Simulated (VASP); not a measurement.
Write the native input for VASP 6.6.1 that does the following.

```yaml
Task: single point
Functional: PBE
Potentials_or_basis: VASP PAW PBE potentials, release 64 (Cs_sv, Y_sv, Cd, Se)
Cutoff: 520 eV
k_mesh: 3 × 3 × 3, shifted
Occupations: fermi-dirac, width 0.1 eV
Spin: no spin polarisation
Dipole_correction: no
Further_INCAR_settings: ALGO = Normal; EDIFF = 1e-06; NBANDS = 62
```

The structure of CsYCdSe3 lies in POSCAR:

```
CsYCdSe3
1.0
    7.5609690000     -0.8460680000      0.5353540000
   -1.2406820000      7.9307800000     -0.2870530000
    0.4459690000      0.2334530000      6.6532810000
Cs Y Cd Se
2 2 2 6
Direct
    0.2354980000      0.8794310000      0.7552530000
    0.8649960000      0.3057750000      0.6681410000
    0.3460970000      0.6826070000      0.2352160000
    0.3953520000      0.4014640000      0.6183300000
    0.8676490000      0.8985650000      0.1217220000
    0.5911500000      0.4162100000      0.1039080000
    0.7733770000      0.8563840000      0.7309960000
    0.9254160000      0.6970740000      0.4328480000
    0.3844800000      0.1047950000      0.3008500000
    0.0686810000      0.2496720000      0.0847000000
    0.6270640000      0.9610970000      0.4322650000
    0.9730530000      0.5488740000      0.0794080000
```

One way to write it, as run:

INCAR

```
PREC     = Accurate       # precision mode
ENCUT    = 520            # plane-wave cutoff, eV
EDIFF    = 1E-6           # SCF threshold, eV
ISMEAR   = -1             # smearing method
SIGMA    = 0.1            # smearing width, eV
LREAL    = F              # projectors in reciprocal space
LASPH    = T              # aspherical terms in the spheres
NELM     = 80             # most SCF steps
ALGO     = Normal         # electronic algorithm
ISIF     = 2              # what is computed and relaxed
LWAVE    = F              # write WAVECAR
LCHARG   = F              # write CHGCAR
GGA      = PE             # functional
NBANDS   = 62             # bands
```

KPOINTS

```
Automatic mesh
0
Gamma
  3 3 3
  0 0 0.5
```

Potentials or basis: VASP PAW PBE potentials, release 64 (Cs_sv, Y_sv, Cd, Se).

Launch:

```console
$ cat potpaw_PBE.64/Cs_sv/POTCAR potpaw_PBE.64/Y_sv/POTCAR potpaw_PBE.64/Cd/POTCAR potpaw_PBE.64/Se/POTCAR > POTCAR
$ mpirun -np 1 vasp_std > vasp.out
```

It gave:

The pressure is 0.5 GPa. The largest force is 1.297 eV/Å.

It took 11 min on 1 thread of Oxide Virtual Turin-like Processor, with other jobs on the host, peak memory 0.61 GiB.
